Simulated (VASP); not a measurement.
A run of VASP 6.6.1 is set up as follows.

INCAR

```
PREC = Accurate ; ENCUT = 600
EDIFF = 1E-7 ; ISMEAR = 0
SIGMA = 0.01 ; LREAL = F
LASPH = T ; NELM = 120
ALGO = Normal ; ISIF = 3
LWAVE = F ; LCHARG = F
GGA = PE ; IBRION = 2
NSW = 80 ; EDIFFG = -0.001
GGA_COMPAT = F ; NELMIN = 4
```

KPOINTS

```
Automatic mesh
0
Gamma
  8 8 8
```

File POSCAR:

```
SrO
1.0
    0.0000000000      2.5976066897      2.5976066897
    2.5976066897      0.0000000000      2.5976066897
    2.5976066897      2.5976066897      0.0000000000
Sr O
1 1
Direct
    0.0000000000      0.0000000000      0.0000000000
    0.5000000000      0.5000000000      0.5000000000
```

Potentials or basis: VASP PAW PBE potentials, release 64 (Sr_sv, O).

The run is started by

```bash
$ cat potpaw_PBE.64/Sr_sv/POTCAR potpaw_PBE.64/O/POTCAR > POTCAR
$ mpirun -np 1 vasp_std > vasp.out
```

Question: Estimate the relaxed cell.

Answer: a = 3.679 Å, b = 3.679 Å, c = 3.679 Å, α = 60.00°, β = 60.00°, γ = 60.00°.

Question: Estimate the relaxed volume.

Answer: 17.61 Å³/atom.

Question: Predict the space group after relaxing (to 0.1 Å).

Answer: Fm-3m (No. 225).

The path:
```
step  energy change (eV)  largest force (eV/Å)  pressure (GPa)  volume (Å³)
   1              0.0000                0.0000            0.41        35.06
   2             -0.0002                0.0000           -0.14        35.28
   3             -0.0002                0.0000            0.00        35.22
```

PBE usually gives volumes a little too large and moduli too small. Zero-point motion and thermal expansion aren't in these numbers.

Time and hardware: the PBE cell relaxation behind this (2 atoms in its input) needed 47 s of wall time on one MPI rank of Intel Xeon 8481C. The host was shared with other jobs.
